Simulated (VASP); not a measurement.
# ScAlN2 (R-3m) in VASP: a series of runs

ScAlN2 is run at these levels: PBE; tasks: single point.

Program: VASP 6.6.1. These are calculated values, not measurements. Logs are shortened: lines on timing, memory, paths and dates and some standing lists are left out, and cuts for length are marked.

## 1. The cell of the first run

Symmetry: R-3m, No. 166, trigonal system. Conventional cell: a = 2.985 Å, b = 2.985 Å, c = 14.496 Å, α = 90.00°, β = 90.00°, γ = 120.00°. Within 2.9 Å of Sc (site symmetry -3m) lie 6 N at 2.16 Å. Al (site symmetry -3m) has 6 N at 2.05 Å within 2.7 Å. N (site symmetry 3m) has 3 Al at 2.05 Å and 3 Sc at 2.16 Å within 2.7 Å.

## 2. Single point, PBE (volume changed by -5%)

Input file INCAR:

```
SYSTEM = ScAlN2
ALGO = Normal
EDIFF = 1E-6
ENCUT = 520
GGA = PE
ISIF = 2
ISMEAR = 0
LASPH = .TRUE.
LCHARG = .FALSE.
LREAL = .FALSE.
LWAVE = .FALSE.
NBANDS = 20
NELM = 80
PREC = Accurate
SIGMA = 0.01
```

Input file KPOINTS:

```
k-points
0
G
  4 4 4
  0 0 0
```

Input file POSCAR:

```
ScAlN2
1.0
    1.4927238623      0.8618245237      4.8320590606
   -1.4927238623      0.8618245237      4.8320590606
    0.0000000000     -1.7236490474      4.8320590606
Sc Al N
1 1 2
Direct
    1.0000000000      0.0000000000      0.0000000000
    0.5000000000      0.5000000000      0.5000000000
    0.2433103317      0.2433103317      0.2433103317
    0.7566896683      0.7566896683      0.7566896683
```

Potentials or basis: VASP PAW PBE potentials, release 64 (Sc_sv, Al, N).

Launch:

```
$ cat potpaw_PBE.64/Sc_sv/POTCAR potpaw_PBE.64/Al/POTCAR potpaw_PBE.64/N/POTCAR > POTCAR
$ mpirun -np 1 vasp_std > vasp.out
```

OUTCAR:

```text
SYSTEM = ScAlN2
   EDIFF = 1E-6
   ENCUT = 520
   GGA = PE
   ISIF = 2
   ISMEAR = 0
   LASPH = .TRUE.
   LREAL = .FALSE.
   NELM = 80
   PREC = Accurate

 ion  position               nearest neighbor table
   1  0.000  0.000  0.000-   4 2.16   3 2.16   4 2.16   4 2.16   3 2.16   3 2.16   2 2.97   2 2.97
                             2 2.97   2 2.97   2 2.97   2 2.97
   2  0.500  0.500  0.500-   3 2.05   4 2.05   3 2.05   3 2.05   4 2.05   4 2.05   1 2.97   1 2.97
                             1 2.97   1 2.97   1 2.97   1 2.97
   3  0.243  0.243  0.243-   2 2.05   2 2.05   2 2.05   1 2.16   1 2.16   1 2.16
   4  0.757  0.757  0.757-   2 2.05   2 2.05   2 2.05   1 2.16   1 2.16   1 2.16

  LATTYP: Found a trigonal (rhomboedric) cell.
 ALAT       =     5.1302788232
 COS(alpha) =     0.8306804879

  Lattice vectors:

 A1 = (   1.4927238623,   0.8618245237,   4.8320590606)
 A2 = (  -1.4927238623,   0.8618245237,   4.8320590606)
 A3 = (   0.0000000000,  -1.7236490474,   4.8320590606)

Analysis of symmetry for initial positions (statically):
=====================================================================
 Subroutine PRICEL returns:
 Original cell was already a primitive cell.

 Routine SETGRP: Setting up the symmetry group for a
 trigonal (rhombohedral) supercell.

 Subroutine GETGRP returns: Found 12 space group operations
 (whereof 12 operations were pure point group operations)
 out of a pool of 12 trial point group operations.

The static configuration has the point symmetry D_3d.

Analysis of symmetry for dynamics (positions and initial velocities):
=====================================================================
 Subroutine PRICEL returns:
 Original cell was already a primitive cell.

 Routine SETGRP: Setting up the symmetry group for a
 trigonal (rhombohedral) supercell.

 Subroutine GETGRP returns: Found 12 space group operations
 (whereof 12 operations were pure point group operations)
 out of a pool of 12 trial point group operations.

The dynamic configuration has the point symmetry D_3d.

 Subroutine INISYM returns: Found 12 space group operations
 (whereof 12 operations are pure point group operations),
 and found     1 'primitive' translations

----------------------------------------------------------------------------------------

                                     Primitive cell

  volume of cell :      37.2977

  direct lattice vectors                    reciprocal lattice vectors
     1.492723862  0.861824524  4.832059061     0.334958134  0.193388169  0.068983704
    -1.492723862  0.861824524  4.832059061    -0.334958134  0.193388169  0.068983704
     0.000000000 -1.723649047  4.832059061     0.000000000 -0.386776338  0.068983704

  length of vectors
     5.130278823  5.130278823  5.130278823     0.392879991  0.392879991  0.392879991

  position of ions in fractional coordinates (direct lattice)
     0.000000000  0.000000000  0.000000000
     0.500000000  0.500000000  0.500000000
     0.243310332  0.243310332  0.243310332
     0.756689668  0.756689668  0.756689668

  ion indices of the primitive-cell ions
   primitive index   ion index
                 1           1
                 2           2
                 3           3
                 4           4

----------------------------------------------------------------------------------------

 KPOINTS: k-points

Automatic generation of k-mesh.
 Grid dimensions read from file:
 generate k-points for:    4    4    4

 Generating k-lattice:

  Cartesian coordinates                     Fractional coordinates (reciprocal lattice)
     0.083739534  0.048347042  0.017245926     0.250000000  0.000000000  0.000000000
    -0.083739534  0.048347042  0.017245926     0.000000000  0.250000000  0.000000000
     0.000000000 -0.096694085  0.017245926     0.000000000  0.000000000  0.250000000

  Length of vectors
     0.098219998  0.098219998  0.098219998

  Shift w.r.t. Gamma in fractional coordinates (k-lattice)
     0.000000000  0.000000000  0.000000000

 Subroutine IBZKPT returns following result:
 ===========================================

 Found     13 irreducible k-points:

 Following reciprocal coordinates:
            Coordinates               Weight
  0.000000  0.000000  0.000000      1.000000
  0.250000 -0.000000  0.000000      6.000000
  0.500000 -0.000000  0.000000      3.000000
  0.250000  0.250000  0.000000      6.000000
  0.500000  0.250000  0.000000     12.000000
 -0.250000  0.250000  0.000000      6.000000
  0.500000  0.500000  0.000000      3.000000
  0.250000  0.250000  0.250000      2.000000
  0.500000  0.250000  0.250000      6.000000
 -0.250000  0.250000  0.250000      6.000000
  0.500000  0.500000  0.250000      6.000000
 -0.250000  0.500000  0.250000      6.000000
  0.500000  0.500000  0.500000      1.000000
   k-points           NKPTS =     13   k-points in BZ     NKDIM =     13   number of bands    NBANDS=     20
   number of dos      NEDOS =    301   number of ions     NIONS =      4
   total plane-waves  NPLWV =  64000
   dimension x,y,z NGX =    40 NGY =   40 NGZ =   40
   dimension x,y,z NGXF=    80 NGYF=   80 NGZF=   80
   ions per type =               1   1   2
   NGX,Y,Z   is equivalent  to a cutoff of  12.96, 12.96, 12.96 a.u.
   NGXF,Y,Z  is equivalent  to a cutoff of  25.92, 25.92, 25.92 a.u.
 SYSTEM =  ScAlN2
   PREC   = accura    normal or accurate (medium, high low for compatibility)
   ISTART =      0    job   : 0-new  1-cont  2-samecut
   ICHARG =      2    charge: 1-file 2-atom 10-const
   ISPIN  =      1    spin polarized calculation?
   LNONCOLLINEAR =      F non collinear calculations
   LSORBIT =      F    spin-orbit coupling
   LASPH  =      T    aspherical Exc in radial PAW
   ENCUT  =  520.0 eV  38.22 Ry    6.18 a.u.   9.54  9.54  9.54*2*pi/ulx,y,z
   NELM   =     80;   NELMIN=  2; NELMDL= -5     # of ELM steps
   EDIFF  = 0.1E-05   stopping-criterion for ELM
   LREAL  =      F    real-space projection
   EDIFFG = 0.1E-04   stopping-criterion for IOM
   NSW    =      0    number of steps for IOM
   IBRION =     -1    ionic relax: 0-MD 1-quasi-New 2-CG
   NFREE  =      0    steps in history (QN), initial steepest desc. (CG)
   ISIF   =      2    stress and relaxation
   ISYM   =      2    0-nonsym 1-usesym 2-fastsym
   POTIM  = 0.5000    time-step for ionic-motion
   TEBEG  =    0.0;   TEEND  =   0.0 temperature during run
   PSTRESS=    0.0 pullay stress
   NELECT =      24.0000    total number of electrons
   NUPDOWN=      -1.0000    fix difference up-down
   EMIN   =  10.00;   EMAX   =-10.00  energy-range for DOS
   EFERMI =   0.00;   METHOD = LEGACY
   ISMEAR =     0;   SIGMA  =   0.01  broadening in eV -4-tet -1-fermi 0-gaus
   EFERMI_NEDOS =   21; number of points for ismear=-14 and -15
   IALGO  =     38    algorithm
   IMIX   =      4    mixing-type and parameters
     AMIX     =   0.40;   BMIX     =  1.00
     AMIX_MAG =   1.60;   BMIX_MAG =  1.00
  volume/ion in A,a.u.               =       9.32        62.92
  Fermi-wavevector in a.u.,A,eV,Ry     =   1.413355  2.670854 27.178628  1.997573
  Thomas-Fermi vector in A             =   2.535009
   LORBIT       =      0    0 simple, 1 ext, 2 COOP (PROOUT), +10 PAW based schemes
   GGA     = PE    functional components
   LHFCALC =     F    Hartree Fock is set to
   AEXX    =    0.0000 exact exchange contribution
   IVDW    =     0    specifies the selected vdW correction
   LEPSILON=     F    determine dielectric tensor
   LRPA    =     F    only Hartree local field effects (RPA)
 non-spin polarized calculation
 Gauss-broadening in eV      SIGMA  =   0.01
  energy-cutoff  :      520.00
  volume of cell :       37.30
 maximum number of plane-waves:      1031
 NGX is ok and might be reduce to    40
   NGX = 19   NGY = 19   NGZ = 19

 number of electron      24.0000001 magnetization

 Free energy of the ion-electron system (eV)
  ---------------------------------------------------
  ext. energy  EPLUGINS =         0.00000000
  ---------------------------------------------------
  free energy    TOTEN  =       -32.39884395 eV

  energy without entropy =      -32.39884395  energy(sigma->0) =      -32.39884395

 E-fermi :   8.3868     XC(G=0): -12.3549

 val. band max:        8.2701038911   @ k =   0.0000   0.0000   0.0000
 cond. band min:       8.8939676019   @ k =   0.5000   0.5000   0.0000
 fundamental gap:      0.6238637107
 Fermi energy:         8.3867856580

 k-point     1 :       0.0000    0.0000    0.0000
  band No.  band energies     occupation
      1     -39.9419      2.00000
      2     -18.8453      2.00000
      3     -18.2455      2.00000
      4     -18.2455      2.00000
      5      -8.0320      2.00000
      6      -4.8313      2.00000
[... 12 lines left out ...]
     19      14.3187      0.00000
     20      19.9942      0.00000

 k-point     2 :       0.2500   -0.0000    0.0000
  band No.  band energies     occupation
      1     -39.8746      2.00000
      2     -18.7327      2.00000
      3     -18.7004      2.00000
      4     -18.3387      2.00000
      5      -7.0128      2.00000
      6      -4.8730      2.00000
[... 12 lines left out ...]
     19      17.2767      0.00000
     20      18.8897      0.00000

 k-point     3 :       0.5000   -0.0000    0.0000
  band No.  band energies     occupation
      1     -39.8064      2.00000
      2     -19.1440      2.00000
      3     -18.5911      2.00000
      4     -18.4300      2.00000
      5      -5.8648      2.00000
      6      -4.6331      2.00000
[... 12 lines left out ...]
     19      18.0021      0.00000
     20      18.9456      0.00000

 k-point     4 :       0.2500    0.2500    0.0000
  band No.  band energies     occupation
      1     -39.8746      2.00000
      2     -18.7386      2.00000
      3     -18.6971      2.00000
      4     -18.3389      2.00000
      5      -6.8823      2.00000
      6      -5.0688      2.00000
[... 176 lines left out ...]
 k-point    12 :      -0.2500    0.5000    0.2500
  band No.  band energies     occupation
      1     -39.8064      2.00000
      2     -18.9713      2.00000
      3     -18.6285      2.00000
      4     -18.5866      2.00000
      5      -5.7089      2.00000
      6      -4.7625      2.00000
[... 12 lines left out ...]
     19      18.5870      0.00000
     20      19.3263      0.00000

 k-point    13 :       0.5000    0.5000    0.5000
  band No.  band energies     occupation
      1     -39.9416      2.00000
      2     -18.8696      2.00000
      3     -18.2457      2.00000
      4     -18.2457      2.00000
      5      -7.1504      2.00000
      6      -6.1415      2.00000
[... 12 lines left out ...]
     19      15.4988      0.00000
     20      19.6508      0.00000

------------------------ aborting loop because EDIFF is reached ----------------------------------------

  FORCE on cell =-STRESS in cart. coord.  units (eV):
  Direction    XX          YY          ZZ          XY          YZ          ZX
  --------------------------------------------------------------------------------------
  -------------------------------------------------------------------------------------
  Total        4.3403804      4.3403804      3.9003396      0.0000000     -0.0000000     -0.0000000
  in kB      186.4475033    186.4475033    167.5448927      0.0000000     -0.0000000     -0.0000000
  external PRESSURE =     180.1466331 kB  Pullay stress =       0.0000000 kB

 VOLUME and BASIS-vectors are now :
 -----------------------------------------------------------------------------
  energy-cutoff  :      520.00
  volume of cell :       37.30
      direct lattice vectors                 reciprocal lattice vectors
     1.492723862  0.861824524  4.832059061     0.334958134  0.193388169  0.068983704
    -1.492723862  0.861824524  4.832059061    -0.334958134  0.193388169  0.068983704
     0.000000000 -1.723649047  4.832059061     0.000000000 -0.386776338  0.068983704

 POSITION                                       TOTAL-FORCE (eV/Angst)
 -----------------------------------------------------------------------------------
      0.00000      0.00000      0.00000         0.000000      0.000000     -0.000000
      0.00000      0.00000      7.24809         0.000000      0.000000      0.000000
      0.00000      0.00000      3.52707         0.000000      0.000000     -0.132073
      0.00000      0.00000     10.96911         0.000000     -0.000000      0.132073
 -----------------------------------------------------------------------------------
    total drift:                                0.000000      0.000000      0.000000

  FREE ENERGIE OF THE ION-ELECTRON SYSTEM (eV)
  ---------------------------------------------------
  free  energy   TOTEN  =       -32.3988439542 eV

  energy  without entropy=      -32.3988439542  energy(sigma->0) =      -32.39884395
```

It took 22 s on 1 thread of AMD EPYC 9R45 (Zen 5), shared host; peak memory 0.21 GiB.

What came out:

```yaml
Free_energy: -32.3988 eV
Pressure: 18.0 GPa
Largest_force: 0.132 eV/Å
Band_gap_on_the_k_mesh: 0.62 eV, indirect (least direct gap 2.53 eV)
```

Forces on the atoms (eV/Å):
```
Sc   0.000  0.000  0.000
Al   0.000  0.000  0.000
N    0.000  0.000 -0.132
N    0.000  0.000  0.132
```

Stress tensor (GPa, compression positive):
```
18.64  0.00  0.00
 0.00 18.64  0.00
 0.00  0.00 16.75
```

Caveat: the k points lie up to 0.62 Å⁻¹ apart; the cell differs from its parent crystal (volume changed by -5%).

## 3. Single point, PBE (volume changed by -10%)

Input file INCAR:

```
PREC = Accurate ; ENCUT = 520
EDIFF = 1E-6 ; ISMEAR = 0
SIGMA = 0.01 ; LREAL = False
LASPH = True ; NELM = 80
ALGO = Normal ; ISIF = 2
LWAVE = False ; LCHARG = False
GGA = PE ; NBANDS = 20
```

Input file KPOINTS:

```
Automatic mesh
0
Gamma
  4 4 4
```

Input file POSCAR:

```
ScAlN2
1.0
    1.4660623591      0.8464314976      4.7457537757
   -1.4660623591      0.8464314976      4.7457537757
    0.0000000000     -1.6928629953      4.7457537757
Sc Al N
1 1 2
Direct
    1.0000000000      0.0000000000      0.0000000000
    0.5000000000      0.5000000000      0.5000000000
    0.2433103317      0.2433103317      0.2433103317
    0.7566896683      0.7566896683      0.7566896683
```

Potentials or basis: VASP PAW PBE potentials, release 64 (Sc_sv, Al, N).

Launch:

```
$ cat potpaw_PBE.64/Sc_sv/POTCAR potpaw_PBE.64/Al/POTCAR potpaw_PBE.64/N/POTCAR > POTCAR
$ mpirun -np 1 vasp_std > vasp.out
```

Wall time 22 s (1 thread of AMD EPYC 9R45 (Zen 5), shared host); peak memory 0.2 GiB.

The run converged. Its results:

| Property | Result |
| --- | --- |
| Free energy | -32.0735 eV |
| Pressure | 35.5 GPa |
| Largest force | 0.271 eV/Å |
| Band gap on the k mesh | 0.50 eV, indirect (least direct gap 2.46 eV) |

Forces in eV/Å, atoms in the order of the input:
```
Sc   0.000  0.000  0.000
Al   0.000  0.000  0.000
N    0.000  0.000 -0.271
N    0.000  0.000  0.271
```

Stress tensor (GPa, compression positive):
```
36.25  0.00  0.00
 0.00 36.25  0.00
 0.00  0.00 34.11
```

Levels at points of the mesh, in eV from the valence-band top:
```csv
k point,band 9,band 10,band 11,band 12,band 13,band 14,band 15,band 16
"(0.00, 0.00, 0.00)",-2.68,-0.39,-0.39,0.00,3.27,3.40,3.40,6.05
"(0.50, 0.00, 0.00)",-4.48,-3.56,-1.88,-1.19,2.16,5.86,6.06,6.42
"(0.50, 0.50, 0.00)",-2.61,-2.56,-2.47,-1.96,0.50,5.50,5.86,7.27
"(0.50, 0.50, 0.50)",-2.23,-2.23,-1.10,-1.10,3.20,3.61,3.61,6.01
```

Caveat: the k points lie up to 0.63 Å⁻¹ apart; the cell differs from its parent crystal (volume changed by -10%).

## 4. Single point, PBE

This run uses another cell than the first one, of 9.82 Å³/atom, 1.053 times its volume.

Input file INCAR:

```
ALGO = Normal
EDIFF = 1E-6
ENCUT = 520
GGA = PE
ISIF = 2
ISMEAR = 0
LASPH = T
LCHARG = T
LELF = T
LREAL = F
LVHAR = T
LWAVE = F
NBANDS = 20
NELM = 80
PREC = Accurate
SIGMA = 0.01
```

Input file KPOINTS:

```
k-points
0
Gamma
  4 4 4
```

Input file POSCAR:

```
ScAlN2
1.0
    1.5184655393      0.8766864879      4.9153867990
   -1.5184655393      0.8766864879      4.9153867990
    0.0000000000     -1.7533729757      4.9153867990
Sc Al N
1 1 2
Direct
    1.0000000000      0.0000000000      0.0000000000
    0.5000000000      0.5000000000      0.5000000000
    0.2433103317      0.2433103317      0.2433103317
    0.7566896683      0.7566896683      0.7566896683
```

Launch:

```
$ cat potpaw_PBE.64/Sc_sv/POTCAR potpaw_PBE.64/Al/POTCAR potpaw_PBE.64/N/POTCAR > POTCAR
$ mpirun -np 1 vasp_std > vasp.out
```

It took 24 s on 1 thread of AMD EPYC 9R45 (Zen 5), shared host; peak memory 0.2 GiB.

The run converged. Its results:

```
Free energy            : -32.5347 eV
Pressure               : 4.4 GPa
Largest force          : 0.021 eV/Å
Band gap on the k mesh : 0.72 eV, indirect (least direct gap 2.56 eV)
```

Forces in eV/Å, atoms in the order of the input:
```
Sc   0.000  0.000  0.000
Al   0.000  0.000  0.000
N    0.000  0.000 -0.021
N    0.000  0.000  0.021
```

Stress tensor (GPa, compression positive):
```
4.97 0.00 0.00
0.00 4.97 0.00
0.00 0.00 3.29
```

Levels at points of the mesh, in eV from the valence-band top:
```csv
k point,band 9,band 10,band 11,band 12,band 13,band 14,band 15,band 16
"(0.00, 0.00, 0.00)",-2.34,-0.35,-0.35,0.00,3.02,3.20,3.20,5.06
"(0.50, 0.00, 0.00)",-4.02,-3.17,-1.81,-1.09,2.08,5.28,5.45,5.80
"(0.50, 0.50, 0.00)",-2.28,-2.27,-2.25,-1.84,0.72,4.88,5.27,6.53
"(0.50, 0.50, 0.50)",-1.96,-1.96,-0.93,-0.93,2.96,3.36,3.36,5.44
```

Caveat: the k points lie up to 0.61 Å⁻¹ apart.

(Continued in part 2 of 2.)
